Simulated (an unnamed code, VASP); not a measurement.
## MgZn5N4: VASP beside the unnamed code

```
Mg Zn N
1.0
     6.65204    0.00000    0.00000
     0.00000    7.37224    0.00000
     0.00000    0.00000    4.96477
Mg Zn N
2 10 8
Direct
  0.00000 0.50000 0.27543
  0.50000 0.00000 0.72457
  0.24992 0.31685 0.74798
  0.24992 0.68315 0.74798
  0.75008 0.31685 0.74798
  0.75008 0.68315 0.74798
  0.25008 0.18315 0.25202
  0.25008 0.81685 0.25202
  0.74992 0.18315 0.25202
  0.74992 0.81685 0.25202
  0.50000 0.50000 0.26349
  0.00000 0.00000 0.73650
  0.75119 0.50000 0.03770
  0.24881 0.50000 0.03770
  0.74881 0.00000 0.96230
  0.25119 0.00000 0.96230
  0.50000 0.24929 0.50139
  0.50000 0.75071 0.50139
  0.00000 0.25071 0.49861
  0.00000 0.74929 0.49861
```

Alike in both runs: task electric field gradients; functional r2SCAN; k mesh 5 × 5 × 7; occupations fermi-dirac, width 0.05 eV; no spin polarisation.

|  | VASP | unnamed code |
| --- | --- | --- |
| version | VASP 6.6.1 | unnamed code |
| potentials or method | VASP PAW PBE potentials, release 64 (Mg, Zn, N) | plane-wave PAW, scalar-relativistic |
| plane-wave cutoff (eV) | 520 | 500 |
| valence electrons in the cell | 164 | 180 |

|  | VASP | unnamed code | unnamed code less VASP |
| --- | --- | --- | --- |
| pressure (GPa) | -4.6 | -5.1 | -0.49 |
| traceless stress, the component that is largest in VASP (GPa) | -0.11 | -0.24 | -0.130 |
| rms of the force components (eV/Å) | 0.030 | 0.051 | +0.0209 |
| size of Vzz on the site where it differs most (V/Å²) | 103.8 | 110.1 | +6.37 |

VASP's potentials were made for PBE, not for r2SCAN. Atom by atom the forces differ by 0.023 eV/Å (rms over components). VASP's potentials hold 164 valence electrons a cell and the unnamed code's 180, so a difference there can come from the potentials and not from the codes.

How long it took:

- unnamed code: 225 s of wall time on 1 thread of an Arm Neoverse V1, started by `dft run input.yaml --threads 1 --pin off --max-ram 2560MiB --backend cpu --events-out ev --progress --plain --runs-dir out`.

Each run was timed once on a host shared with other jobs, which can slow it. A time includes anything else that the run computed. The unnamed code was a development build. These times show the scale of the cost.
